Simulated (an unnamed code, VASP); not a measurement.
BAs in VASP and in the unnamed code

File POSCAR:

```
BAs
1.0
    0.0000000000      2.3918676041      2.4397049562
    2.3918676041      0.0000000000      2.4397049562
    2.3918676041      2.3918676041      0.0000000000
B As
1 1
Direct
    0.0000000000      0.0000000000      0.0000000000
    0.2500000000      0.2500000000      0.2500000000
```

File INCAR.step1:

```
SYSTEM = BAs
ALGO = Normal
EDIFF = 1E-5
ENCUT = 520
GGA = PE
ISIF = 2
ISMEAR = 0
LASPH = .TRUE.
LREAL = .FALSE.
LWAVE = .TRUE.
NBANDS = 11
NELM = 80
PREC = Accurate
SIGMA = 0.01
```

Contents of INCAR.step2:

```
SYSTEM = BAs
ALGO = Normal
EDIFF = 1E-6
ENCUT = 520
GGA = PE
HFSCREEN = 0.2079
ISIF = 2
ISMEAR = 0
ISTART = 1
LASPH = .TRUE.
LCHARG = .TRUE.
LELF = .TRUE.
LHFCALC = .TRUE.
LREAL = .FALSE.
LVHAR = .TRUE.
LWAVE = .FALSE.
NBANDS = 11
NELM = 80
PREC = Accurate
PRECFOCK = Normal
SIGMA = 0.01
```

KPOINTS

```
k-points
0
G
  6 6 6
  0 0 0
```

Input for the unnamed code:

```yaml
crystal:
  lattice:
    - [0.0, 2.3918676041, 2.4397049562]
    - [2.3918676041, 0.0, 2.4397049562]
    - [2.3918676041, 2.3918676041, 0.0]
  atoms:
    - { symbol: B, position: [0.0, 0.0, 0.0] }
    - { symbol: As, position: [0.25, 0.25, 0.25] }
kpoints:
  mp_grid: { grid: [6, 6, 6] }
  band_path:
    path:
      - [0.0, 0.0, 0.0]
      - [-0.5, -0.5, 0.0]
      - [-0.375, -0.375, 0.25]
      - [-0.375, 0.0, 0.375]
      - [0.0, 0.0, 0.5]
      - [-0.5, -0.25, 0.25]
      - [0.0, 0.398438, 0.398437]
    npoints: 1
hamiltonian:
  xc: hse06
scf:
  occupations: { method: fixed }
  n_extra_bands: 4
output:
  forces: true
  stress: true
  eigenvalues: true
```

Change from the starting cell: uniaxial_z strain +2.0%.

Alike in both runs: task single point; functional HSE06; k mesh 6 × 6 × 6; no spin polarisation.

|  | VASP | unnamed code |
| --- | --- | --- |
| version | VASP 6.6.1 | unnamed code |
| potentials or method | VASP PAW PBE potentials, release 64 (B, As) | plane waves, PAW |
| plane-wave cutoff (eV) | 520 | 420 |
| occupations | gaussian, width 0.01 eV | fixed |
| valence electrons in the cell | 8 | 18 |

VASP gave:

* gap on the k mesh at the Fermi level (eV): 1.81
* pressure (GPa): -3.9
* traceless stress, the component that is largest in VASP (GPa): -2.97

Question: Which values does the unnamed code return?

Answer: gap on the k mesh at the Fermi level (eV): 1.80; pressure (GPa): -3.8; traceless stress, the component that is largest in VASP (GPa): -2.97.

VASP's potentials hold 8 valence electrons a cell and the unnamed code's 18, so a difference there can come from the potentials and not from the codes. The unnamed code's warnings: stress exchange threshold loose, stress scf threshold loose.

How long it took:

- unnamed code: 18 s of wall time on 1 NVIDIA H100 GPU, with 2 threads of an AMD EPYC 7R13 (Zen 3).

Each time is that of a single run on a host shared with other jobs, which can slow it. A time includes anything else that the run computed. The unnamed code was a development build.
